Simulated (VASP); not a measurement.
# Si (a cell with a defect) in VASP: notebook, part 3 of 3

VASP 6.6.1.

## (5) Single point, PBE

File INCAR:

```
SYSTEM = Si
PREC = Accurate
ENCUT = 400
EDIFF = 1E-6
ISMEAR = 0
SIGMA = 0.05
LREAL = .False.
LASPH = .True.
NELM = 120
ALGO = Normal
ISIF = 2
LWAVE = .False.
LCHARG = .True.
GGA = PE
LELF = .True.
LVHAR = .True.
NBANDS = 48
GGA_COMPAT = .False.
```

File KPOINTS:

```
regular mesh
0
Gamma
  2 2 2
  0 0 0
```

File POSCAR:

```
Si
1.0
    0.0000000000      5.4300000000      5.4300000000
    5.4300000000      0.0000000000      5.4300000000
    5.4300000000      5.4300000000      0.0000000000
Si
17
Direct
    0.0174601289      0.0176802026     -0.0392209024
    0.1305839779      0.1312683241      0.1083412523
   -0.0260894107     -0.0252227440      0.4755220074
    0.1015443831      0.1018427256      0.6020779006
    0.0039741252      0.5025172192      0.0032757827
    0.1341913444      0.6238497238      0.1241116022
    0.0175679558      0.4605095764      0.5179535912
    0.1307486188      0.6076165746      0.6320046041
    0.5018211786      0.0045788214      0.0034751381
    0.6235521179      0.1345694291      0.1241432781
    0.4601690608      0.0179143646      0.5180793738
    0.6067696133      0.1316182320      0.6321880295
    0.5086282689      0.5090083794      0.0093151934
    0.6326450276      0.6332571823      0.1337730203
    0.5019963168      0.5028935543      0.5050874770
    0.6235811234      0.6239109576      0.6348772560
    0.8362950276      0.8367064457      0.3370344383
```

Potentials or basis: VASP PAW PBE potentials, release 64 (Si).

Launch:

```bash
$ cat potpaw_PBE.64/Si/POTCAR > POTCAR
$ mpirun -np 1 vasp_std > vasp.out
```

OUTCAR:

```text
SYSTEM = Si
   PREC = Accurate
   ENCUT = 400
   EDIFF = 1E-6
   ISMEAR = 0
   LREAL = .False.
   LASPH = .True.
   NELM = 120
   ISIF = 2
   GGA = PE

 ion  position               nearest neighbor table
   1  0.017  0.018  0.961-   4 2.30   2 2.35  17 2.47   6 2.48  10 2.48
   2  0.131  0.131  0.108-   9 2.33   5 2.33   3 2.35   1 2.35
   3  0.974  0.975  0.476-   2 2.35   8 2.35  12 2.35   4 2.39  17 2.60
   4  0.102  0.102  0.602-  11 2.30   7 2.30   1 2.30   3 2.39
   5  0.004  0.503  0.003-  14 2.33   2 2.33   8 2.33   6 2.34
   6  0.134  0.624  0.124-   5 2.34  13 2.35  17 2.40   1 2.48   7 2.48
   7  0.018  0.461  0.518-   4 2.30   8 2.35  17 2.47   6 2.48  16 2.48
   8  0.131  0.608  0.632-  15 2.33   5 2.33   3 2.35   7 2.35
   9  0.502  0.005  0.003-  14 2.33   2 2.33  12 2.33  10 2.34
  10  0.624  0.135  0.124-   9 2.34  13 2.35  17 2.40   1 2.48  11 2.48
  11  0.460  0.018  0.518-   4 2.30  12 2.35  17 2.47  10 2.48  16 2.48
  12  0.607  0.132  0.632-  15 2.33   9 2.33   3 2.35  11 2.35
  13  0.509  0.509  0.009-  14 2.34  16 2.35  10 2.35   6 2.35
  14  0.633  0.633  0.134-  15 2.33   9 2.33   5 2.33  13 2.34
  15  0.502  0.503  0.505-  14 2.33   8 2.33  12 2.33  16 2.34
  16  0.624  0.624  0.635-  15 2.34  13 2.35  17 2.40   7 2.48  11 2.48
  17  0.836  0.837  0.337-  16 2.40  10 2.40   6 2.40  11 2.47   7 2.47   1 2.47   3 2.60

  LATTYP: Found a face centered cubic cell.
 ALAT       =    10.8600000000

  Lattice vectors:

 A1 = (   0.0000000000,   5.4300000000,   5.4300000000)
 A2 = (   5.4300000000,   0.0000000000,   5.4300000000)
 A3 = (   5.4300000000,   5.4300000000,   0.0000000000)

Analysis of symmetry for initial positions (statically):
=====================================================================
 Subroutine PRICEL returns:
 Original cell was already a primitive cell.

 Routine SETGRP: Setting up the symmetry group for a
 face centered cubic supercell.

 Subroutine GETGRP returns: Found  1 space group operations
 (whereof  1 operations were pure point group operations)
[... 153 lines left out ...]
   LORBIT       =      0    0 simple, 1 ext, 2 COOP (PROOUT), +10 PAW based schemes
   GGA     = PE    functional components
   LHFCALC =     F    Hartree Fock is set to
   AEXX    =    0.0000 exact exchange contribution
   IVDW    =     0    specifies the selected vdW correction
   LEPSILON=     F    determine dielectric tensor
   LRPA    =     F    only Hartree local field effects (RPA)
 non-spin polarized calculation
 Gauss-broadening in eV      SIGMA  =   0.05
  energy-cutoff  :      400.00
  volume of cell :      320.21
 maximum number of plane-waves:      5817
   NGX = 25   NGY = 25   NGZ = 25

 number of electron      68.0000000 magnetization

 Free energy of the ion-electron system (eV)
  ---------------------------------------------------
  ext. energy  EPLUGINS =         0.00000000
  ---------------------------------------------------
  free energy    TOTEN  =       -87.70757216 eV

  energy without entropy =      -87.69596200  energy(sigma->0) =      -87.70176708

 E-fermi :   6.7868     XC(G=0):  -9.6958

 val. band max:        6.7271033215   @ k =   0.0000   0.0000   0.0000
 cond. band min:       6.7988201839   @ k =   0.5000   0.5000   0.0000
 fundamental gap:      0.0717168623
 Fermi energy:         6.7867987061

 k-point     1 :       0.0000    0.0000    0.0000
  band No.  band energies     occupation
      1      -6.2331      2.00000
      2      -3.8633      2.00000
      3      -3.5900      2.00000
      4      -3.5889      2.00000
      5      -3.4079      2.00000
      6      -2.7400      2.00000
[... 381 lines left out ...]
     45      10.2908      0.00000
     46      10.3990      0.00000
 [bands above 46 left out]

------------------------ aborting loop because EDIFF is reached ----------------------------------------

  FORCE on cell =-STRESS in cart. coord.  units (eV):
  Direction    XX          YY          ZZ          XY          YZ          ZX
  --------------------------------------------------------------------------------------
  -------------------------------------------------------------------------------------
  Total        8.6775454      8.6880071      8.6968558     -1.0029172     -1.0022403     -1.0026733
  in kB       43.4188177     43.4711634     43.5154386     -5.0181796     -5.0147926     -5.0169588
  external PRESSURE =      43.4684732 kB  Pullay stress =       0.0000000 kB

 VOLUME and BASIS-vectors are now :
 -----------------------------------------------------------------------------
  energy-cutoff  :      400.00
  volume of cell :      320.21
      direct lattice vectors                 reciprocal lattice vectors
     0.000000000  5.430000000  5.430000000    -0.092081031  0.092081031  0.092081031
     5.430000000  0.000000000  5.430000000     0.092081031 -0.092081031  0.092081031
     5.430000000  5.430000000  0.000000000     0.092081031  0.092081031 -0.092081031

 POSITION                                       TOTAL-FORCE (eV/Angst)
 -----------------------------------------------------------------------------------
      5.31303      5.31184      0.19081        -0.000796     -0.002659     -0.000405
      1.30108      1.29736      1.42186         0.000740      0.002502      0.008608
      7.87513      7.87042     10.58137        -0.001690      0.000383      0.002628
      3.82229      3.82067      1.10439         0.007449      0.006323      0.005347
      2.74646      0.03937      2.75025         0.001270     -0.003556      0.000629
      4.06143      1.40259      4.11616         0.001022     -0.003894     -0.005938
[... 9 lines left out ...]
      6.83522      6.83343      6.77388        -0.005641     -0.008035     -0.001874
      6.37341      6.37118      9.08440         0.001131     -0.000795     -0.002553
 -----------------------------------------------------------------------------------
    total drift:                               -0.000102     -0.000091     -0.000109

  FREE ENERGIE OF THE ION-ELECTRON SYSTEM (eV)
  ---------------------------------------------------
  free  energy   TOTEN  =       -87.7075721613 eV

  energy  without entropy=      -87.6959619971  energy(sigma->0) =      -87.70176708
```

stdout:

```text
POSCAR found type information on POSCAR Si
 POSCAR found :  1 types and      17 ions
 scaLAPACK will be used
 -----------------------------------------------------------------------------
|                                                                             |
|                                                                             |
|     You have a (more or less) 'large supercell' and for larger cells it     |
|     might be more efficient to use real-space projection operators.         |
|     Therefore, try LREAL= Auto in the INCAR file.                           |
|     Mind: For very accurate calculation, you might also keep the            |
|     reciprocal projection scheme (i.e. LREAL=.FALSE.).                      |
|                                                                             |
 -----------------------------------------------------------------------------

 LDA part: xc-table for (Slater+PW92), standard interpolation
 POSCAR, INCAR and KPOINTS ok, starting setup
 FFT: planning ... GRIDC
 FFT: planning ... GRID_SOFT
 FFT: planning ... GRID
 WAVECAR not read
 entering main loop
```

It took 2.4 min on 1 thread of Intel Xeon 8481C, shared host; peak memory 0.34 GiB.

What came out:

```yaml
Free_energy: -87.7076 eV
Pressure: 4.3 GPa
Largest_force: 0.012 eV/Å
Band_gap_on_the_k_mesh: zero (bands 34 and 35 overlap by 0.07 eV)
```

Forces on the atoms (eV/Å):
```
Si  -0.001 -0.003  0.000
Si   0.001  0.003  0.009
Si  -0.002  0.000  0.003
Si   0.007  0.006  0.005
Si   0.001 -0.004  0.001
Si   0.001 -0.004 -0.006
Si   0.002  0.002 -0.002
Si  -0.002  0.004  0.001
Si  -0.006 -0.001  0.003
Si  -0.004 -0.001 -0.008
Si   0.006  0.002  0.001
Si  -0.001 -0.003 -0.002
Si   0.008  0.007  0.006
Si  -0.003 -0.003 -0.002
Si  -0.003  0.002 -0.003
Si  -0.006 -0.008 -0.002
Si   0.001 -0.001 -0.003
```

Levels at points of the mesh, in eV from the Fermi level:
```tsv
k point	band 30	band 31	band 32	band 33	band 34	band 35	band 36	band 37	band 38	band 39
(0.00, 0.00, 0.00)	-1.46	-1.13	-0.71	-0.71	-0.50	-0.06	-0.06	0.26	0.26	0.78
(0.50, 0.00, 0.00)	-1.46	-1.39	-1.36	-0.88	-0.17	0.19	0.70	0.92	1.05	1.32
(0.00, 0.50, 0.00)	-1.46	-1.39	-1.36	-0.88	-0.17	0.19	0.70	0.92	1.05	1.32
(0.00, 0.00, 0.50)	-1.46	-1.39	-1.36	-0.88	-0.17	0.19	0.70	0.92	1.05	1.32
(0.50, 0.50, 0.50)	-1.38	-1.38	-1.31	-1.31	-0.27	0.37	0.37	1.19	1.19	1.21
(0.50, 0.50, 0.00)	-1.95	-1.90	-1.72	-0.79	0.01	0.38	1.29	1.46	1.57	1.91
(0.00, 0.50, 0.50)	-1.95	-1.90	-1.72	-0.79	0.01	0.38	1.29	1.46	1.57	1.91
(0.50, 0.00, 0.50)	-1.95	-1.90	-1.72	-0.79	0.01	0.38	1.29	1.46	1.57	1.91
```

Caveat: the k points lie up to 0.50 Å⁻¹ apart.

## (6) Overview

| cell | gap on the mesh (eV) | pressure (GPa) | largest force (eV/Å) |
| --- | --- | --- | --- |
| as given, atomic positions A | none | 5.1 | 0.26 |
| as given, atomic positions B | none | 4.6 | 0.07 |
| as given, atomic positions C | none | 4.6 | 0.06 |
| as given, atomic positions D | none | 4.3 | 0.01 |

Alike in all rows: task single point; level PBE; potentials or basis VASP PAW PBE potentials, release 64 (Si); no spin polarisation; k mesh 2 × 2 × 2; cutoff (eV) 400; smearing gaussian 0.05 eV.

Caveats: all runs use coarse meshes.

Total energies depend on the potentials used, so only differences within one code and one set of settings carry meaning.

The gap in the log of VASP goes by the Fermi energy; the results here count the filled bands.